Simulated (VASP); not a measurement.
Write the native input for VASP 6.6.1 that does the following.

```yaml
Task: relaxation of cell and atoms
Functional: PBEsol
Potentials_or_basis: VASP PAW PBE potentials, release 64 (Mn_pv)
Cutoff: 500 eV
k_mesh: 13 × 13 × 13
Occupations: fermi-dirac, width 0.1 eV
Spin: no spin polarisation
Dipole_correction: no
Further_INCAR_settings: ALGO = Normal; EDIFF = 1e-07; IBRION = 2; EDIFFG = -0.01; NSW = 80; ISIF = 3
```

The structure of Mn lies in POSCAR:

```
Mn
1.0
    2.3324620846      0.0000000000      0.0000000000
    0.0000000000      2.3324620846      0.0000000000
    0.0000000000      0.0000000000      2.3324620846
Mn
1
Direct
    0.0000000000      0.0000000000      0.0000000000
```

This isn't the form of Mn at room conditions, which is a 58-atom cubic cell.

The input as run:

INCAR

```
ALGO = Normal ; EDIFF = 1E-7
EDIFFG = -0.01 ; ENCUT = 500
GGA = PS ; GGA_COMPAT = False
IBRION = 2 ; ISIF = 3
ISMEAR = -1 ; LASPH = True
LCHARG = False ; LREAL = False
LWAVE = False ; NELM = 120
NELMIN = 4 ; NSW = 80
PREC = Accurate ; SIGMA = 0.1
```

KPOINTS

```
k-points
0
Gamma
  13 13 13
```

Potentials or basis: VASP PAW PBE potentials, release 64 (Mn_pv).

Launch:

```console
$ cat potpaw_PBE.64/Mn_pv/POTCAR > POTCAR
$ mpirun -np 1 vasp_std > vasp.out
```

Results of the run:

- Relaxed volume: 11.46 Å³/atom
- Relaxed cell: a = 2.255 Å, b = 2.255 Å, c = 2.255 Å, α = 90.00°, β = 90.00°, γ = 90.00°
- Space group after relaxing (to 0.1 Å): Pm-3m (No. 221)
- Energy gained by relaxing: 81.4 meV/atom
- Ionic steps: 4
- Pressure after relaxing: -0.1 GPa
- Band gap on the k mesh: zero (an odd number of electrons rules out a gap without spin polarisation)

Caveat: the PAW data sets were made with another functional, which shifts forces and pressure a little; the run has no spin polarisation.

Run time: 26 s on 1 thread of Intel Xeon 8259CL, on a shared host, peak memory 0.1 GiB.
